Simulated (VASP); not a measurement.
# GaN (F-43m) in VASP: notebook, part 2 of 2

VASP 6.6.1.

## Step 3: Single point, PBE

This run uses another cell than the first one, of 11.76 Å³/atom.

INCAR

```
SYSTEM = GaN
ALGO = Normal
EDIFF = 1E-6
ENCUT = 600
GGA = PE
GGA_COMPAT = .FALSE.
ISIF = 2
ISMEAR = -1
LASPH = .TRUE.
LCHARG = .TRUE.
LELF = .TRUE.
LREAL = .FALSE.
LVHAR = .TRUE.
LWAVE = .FALSE.
NBANDS = 16
NELM = 120
PREC = Accurate
SIGMA = 0.02
```

KPOINTS

```
k-points
0
G
  8 8 8
  0 0 0
```

POSCAR

```
GaN
1.0
    0.0000000000      2.2740773436      2.2740773436
    2.2740773436      0.0000000000      2.2740773436
    2.2740773436      2.2740773436      0.0000000000
Ga N
1 1
Direct
    0.0000000000      0.0000000000      0.0000000000
    0.2500000000      0.2500000000      0.2500000000
```

Potentials or basis: VASP PAW PBE potentials, release 64 (Ga_d, N).

Run with:

```bash
cat potpaw_PBE.64/Ga_d/POTCAR potpaw_PBE.64/N/POTCAR > POTCAR
mpirun -np 1 vasp_std > vasp.out
```

It took 15 s on 1 thread of Intel Xeon 8481C, shared host; peak memory 0.16 GiB.

The run converged. Its results:

```yaml
Free_energy: -12.1545 eV
Pressure: 0.0 GPa
Band_gap_on_the_k_mesh: 1.55 eV
```

Levels at points of the mesh, in eV from the valence-band top:
| k point | band 6 | band 7 | band 8 | band 9 | band 10 | band 11 | band 12 | band 13 |
| --- | --- | --- | --- | --- | --- | --- | --- | --- |
| (0.00, 0.00, 0.00) | -13.13 | 0.00 | 0.00 | 0.00 | 1.55 | 10.13 | 10.13 | 10.13 |
| (0.50, 0.00, 0.00) | -11.88 | -6.86 | -0.93 | -0.93 | 4.45 | 8.59 | 10.22 | 10.22 |
| (0.50, 0.50, 0.00) | -11.45 | -6.01 | -2.61 | -2.61 | 3.34 | 6.50 | 11.52 | 13.67 |

## Step 4: Single point, PBE

This run uses another cell than the first one, of 11.64 Å³/atom.

INCAR

```
PREC = Accurate
ENCUT = 600
EDIFF = 1E-6
ISMEAR = -1
SIGMA = 0.02
LREAL = False
LASPH = True
NELM = 120
ALGO = Normal
ISIF = 2
LWAVE = False
LCHARG = False
GGA = PE
NBANDS = 16
GGA_COMPAT = False
```

KPOINTS

```
Automatic mesh
0
Gamma
  9 9 9
```

POSCAR

```
GaN
1.0
    0.0000000000      2.2664716770      2.2664716770
    2.2664716770      0.0000000000      2.2664716770
    2.2664716770      2.2664716770      0.0000000000
Ga N
1 1
Direct
    0.0000000000      0.0000000000      0.0000000000
    0.2500000000      0.2500000000      0.2500000000
```

Potentials or basis: VASP PAW PBE potentials, release 64 (Ga_d, N).

Run with:

```bash
cat potpaw_PBE.64/Ga_d/POTCAR potpaw_PBE.64/N/POTCAR > POTCAR
mpirun -np 1 vasp_std > vasp.out
```

OUTCAR:

```text
PREC = Accurate
   ENCUT = 600
   EDIFF = 1E-6
   ISMEAR = -1
   LREAL = False
   LASPH = True
   NELM = 120
   ISIF = 2
   GGA = PE

 ion  position               nearest neighbor table
   1  0.000  0.000  0.000-   2 1.96   2 1.96   2 1.96   2 1.96
   2  0.250  0.250  0.250-   1 1.96   1 1.96   1 1.96   1 1.96

  LATTYP: Found a face centered cubic cell.
 ALAT       =     4.5329433540

  Lattice vectors:

 A1 = (   0.0000000000,   2.2664716770,   2.2664716770)
 A2 = (   2.2664716770,   0.0000000000,   2.2664716770)
 A3 = (   2.2664716770,   2.2664716770,   0.0000000000)
[... 624 lines left out ...]
      4      -8.0555      2.00000
      5      -7.9600      2.00000
      6      -6.5041      2.00000
[... 8 lines left out ...]
     15      26.6856      0.00000
     16      29.1422      0.00000

 [... further k-points ...]
[... 5 lines left out ...]
  --------------------------------------------------------------------------------------
  -------------------------------------------------------------------------------------
  Total        0.2537276      0.2537276      0.2537276      0.0000000      0.0000000      0.0000000
  in kB       17.4581164     17.4581164     17.4581164      0.0000000      0.0000000      0.0000000
  external PRESSURE =      17.4581164 kB  Pullay stress =       0.0000000 kB

 VOLUME and BASIS-vectors are now :
 -----------------------------------------------------------------------------
  energy-cutoff  :      600.00
  volume of cell :       23.29
      direct lattice vectors                 reciprocal lattice vectors
     0.000000000  2.266471677  2.266471677    -0.220607213  0.220607213  0.220607213
     2.266471677  0.000000000  2.266471677     0.220607213 -0.220607213  0.220607213
     2.266471677  2.266471677  0.000000000     0.220607213  0.220607213 -0.220607213

 POSITION                                       TOTAL-FORCE (eV/Angst)
 -----------------------------------------------------------------------------------
      0.00000      0.00000      0.00000        -0.000000     -0.000000      0.000000
      1.13324      1.13324      1.13324         0.000000      0.000000     -0.000000
 -----------------------------------------------------------------------------------
    total drift:                                0.000000      0.000000      0.000000

  FREE ENERGIE OF THE ION-ELECTRON SYSTEM (eV)
  ---------------------------------------------------
  free  energy   TOTEN  =       -12.1533372173 eV

  energy  without entropy=      -12.1533372173  energy(sigma->0) =      -12.15333722
```

OSZICAR:

```text
N       E                     dE             d eps       ncg     rms          rms(c)
DAV:   1     0.925829918793E+02    0.92583E+02   -0.10032E+04  1200   0.221E+03
DAV:   2    -0.729553876186E+01   -0.99879E+02   -0.93580E+02  1296   0.368E+02
DAV:   3    -0.140478481312E+02   -0.67523E+01   -0.67240E+01  1328   0.794E+01
DAV:   4    -0.141259846869E+02   -0.78137E-01   -0.78127E-01  1384   0.932E+00
DAV:   5    -0.141271140197E+02   -0.11293E-02   -0.11293E-02  1352   0.102E+00    0.765E+00
DAV:   6    -0.121536699573E+02    0.19734E+01   -0.49346E+00  1704   0.397E+01    0.267E+00
DAV:   7    -0.121606521980E+02   -0.69822E-02   -0.31831E-01  1216   0.669E+00    0.174E+00
DAV:   8    -0.121571918842E+02    0.34603E-02   -0.61165E-02  1328   0.334E+00    0.781E-01
DAV:   9    -0.121530501363E+02    0.41417E-02   -0.14160E-02  1688   0.272E+00    0.206E-01
DAV:  10    -0.121534251962E+02   -0.37506E-03   -0.14662E-03  1328   0.544E-01    0.980E-02
DAV:  11    -0.121533313143E+02    0.93882E-04   -0.28994E-04  1680   0.277E-01    0.827E-03
DAV:  12    -0.121533373968E+02   -0.60825E-05   -0.31072E-05  1264   0.603E-02    0.975E-03
DAV:  13    -0.121533372173E+02    0.17947E-06   -0.10684E-06  1184   0.160E-02
   1 F= -.12153337E+02 E0= -.12153337E+02  d E =-.144530E-12
```

stdout:

```text
POSCAR found type information on POSCAR GaN
 POSCAR found :  2 types and       2 ions
 scaLAPACK will be used
 LDA part: xc-table for (Slater+PW92), standard interpolation
 POSCAR, INCAR and KPOINTS ok, starting setup
 FFT: planning ... GRIDC
 FFT: planning ... GRID_SOFT
 FFT: planning ... GRID
 WAVECAR not read
 entering main loop
```

It took 13 s on 1 thread of Intel Xeon 8481C, shared host; peak memory 0.16 GiB.

Results:

| Item | Value |
| --- | --- |
| Free energy | -12.1533 eV |
| Pressure | 1.7 GPa |
| Band gap on the k mesh | 1.61 eV |

## Step 5: Overview

| cell | k mesh | gap on the mesh (eV) | pressure (GPa) |
| --- | --- | --- | --- |
| a = 3.227 Å, angles 60.0°, 2 atoms | 8 × 8 × 8 | 1.48 | -1.7 |
| a = 3.216 Å, angles 60.0°, 2 atoms | 8 × 8 × 8 | 1.55 | 0.0 |
| a = 3.205 Å, angles 60.0°, 2 atoms | 9 × 9 × 9 | 1.61 | 1.7 |

Alike in all rows: task single point; level PBE; potentials or basis VASP PAW PBE potentials, release 64 (Ga_d, N); no spin polarisation; cutoff (eV) 600; smearing fermi-dirac 0.02 eV.

Absolute energies hang on the potentials; compare differences alone.
